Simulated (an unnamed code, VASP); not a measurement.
# ZnCu: VASP beside the unnamed code

Contents of INCAR:

```
PREC     = Accurate       # precision mode
ENCUT    = 820            # plane-wave cutoff, eV
EDIFF    = 1E-6           # SCF threshold, eV
ISMEAR   = 0              # smearing method
SIGMA    = 0.15           # smearing width, eV
LREAL    = False          # projectors in reciprocal space
LASPH    = True           # aspherical terms in the spheres
NELM     = 120            # most SCF steps
ALGO     = Normal         # electronic algorithm
ISIF     = 2              # what is computed and relaxed
LWAVE    = False          # write WAVECAR
LCHARG   = True           # write CHGCAR
GGA      = PE             # functional
LELF     = True           # ELF
LVHAR    = True         
NBANDS   = 22             # bands
GGA_COMPAT= False
```

File KPOINTS:

```
regular mesh
0
Gamma
  16 16 16
```

The input POSCAR:

```
ZnCu
1.0
    2.9450000000      0.0000000000      0.0000000000
    0.0000000000      2.7683000000      0.0000000000
    0.0000000000      0.0000000000      2.9450000000
Zn Cu
1 1
Direct
    0.5000000000      0.5000000000      0.5000000000
    0.0000000000      0.0000000000      0.0000000000
```

Input for the unnamed code:

```yaml
crystal:
  lattice:
    - [2.945, 0.0, 0.0]
    - [0.0, 2.7683, 0.0]
    - [0.0, 0.0, 2.945]
  atoms:
    - { symbol: Zn, position: [0.5, 0.5, 0.5] }
    - { symbol: Cu, position: [0.0, 0.0, 0.0] }
basis:
  ecutwfc: 420
kpoints:
  mp_grid: { grid: [16, 16, 16] }
hamiltonian:
  xc: pbe
scf:
  occupations: { method: gaussian, width: 0.15 }
output:
  forces: true
  stress: true
  eigenvalues: true
  write_density: true
  write_potential: true
  elf: true
  volumetric_format: npy
```

Change from the starting cell: strain -0.0600 x Voigt [0, 1, 0, 0, 0, 0], atoms carried along.

Alike in both runs: task single point; functional PBE; k mesh 16 × 16 × 16; occupations gaussian, width 0.15 eV; no spin polarisation.

```csv
,VASP,unnamed code
version,VASP 6.6.1,unnamed code
potentials or method,"VASP PAW PBE potentials, release 64 (Zn, Cu_sv_GW)","scalar-relativistic, plane waves, PAW"
plane-wave cutoff (eV),820,420
valence electrons in the cell,31,31
```

|  | VASP | unnamed code | unnamed code less VASP |
| --- | --- | --- | --- |
| gap on the k mesh at the Fermi level (eV) | none | none | - |
| pressure (GPa) | 10.7 | 11.5 | +0.75 |
| traceless stress, the component that is largest in VASP (GPa) | 1.24 | 1.22 | -0.024 |

A gap of «none» marks a metal or a gap that the smearing closes.

Run times:

- unnamed code: 19 s of wall time on 1 thread of an Arm Neoverse N1, started by `dft run input.yaml --threads 1 --pin off --max-ram 2560MiB --backend cpu --events-out ev --progress --plain --runs-dir out`.

Each run was timed once on a shared host, so it is rough. A time includes anything else that the run computed. The unnamed code was a development build.
